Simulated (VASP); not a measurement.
Wanted: the native input for a VASP 6.6.1 run.

```yaml
Task: single point
Functional: LDA
Potentials_or_basis: VASP PAW LDA potentials, release 64 (Ca_sv, Ga_d)
Cutoff: 500 eV
k_mesh: 5 × 5 × 3
Occupations: fermi-dirac, width 0.1 eV
Spin: no spin polarisation
Dipole_correction: no
Further_INCAR_settings: ALGO = Normal; EDIFF = 1e-06; NBANDS = 45
```

The structure of CaGa2 lies in POSCAR:

```
CaGa2
1.0
    4.3383362770      0.0000000000      0.0000000000
   -2.1691681385      3.7571094260      0.0000000000
    0.0000000000      0.0000000000      7.2132081985
Ca Ga
2 4
Direct
    0.0000000000      0.0000000000      0.2500000000
    0.0000000000      0.0000000000      0.7500000000
    0.3333333333      0.6666666667      0.0429358735
    0.6666666667      0.3333333333      0.5429358735
    0.6666666667      0.3333333333      0.9570641265
    0.3333333333      0.6666666667      0.4570641265
```

One way to write it, as run:

INCAR

```
PREC = Accurate ; ENCUT = 500
EDIFF = 1E-6 ; ISMEAR = -1
SIGMA = 0.1 ; LREAL = F
LASPH = T ; NELM = 120
ALGO = Normal ; ISIF = 2
LWAVE = F ; LCHARG = F
NBANDS = 45 ; GGA_COMPAT = F
```

KPOINTS

```
Automatic mesh
0
Gamma
  5 5 3
```

Potentials or basis: VASP PAW LDA potentials, release 64 (Ca_sv, Ga_d).

The run is started by

```sh
$ cat potpaw_LDA.64/Ca_sv/POTCAR potpaw_LDA.64/Ga_d/POTCAR > POTCAR
$ mpirun -np 1 vasp_std > vasp.out
```

Results of the run:

```
Pressure               : 0.3 GPa
Largest force          : 0.004 eV/Å
Band gap on the k mesh : zero (bands 36 and 37 overlap by 0.97 eV)
```

It took 35 s on 1 thread of Intel Xeon 8481C (shared host), peak memory 0.2 GiB.
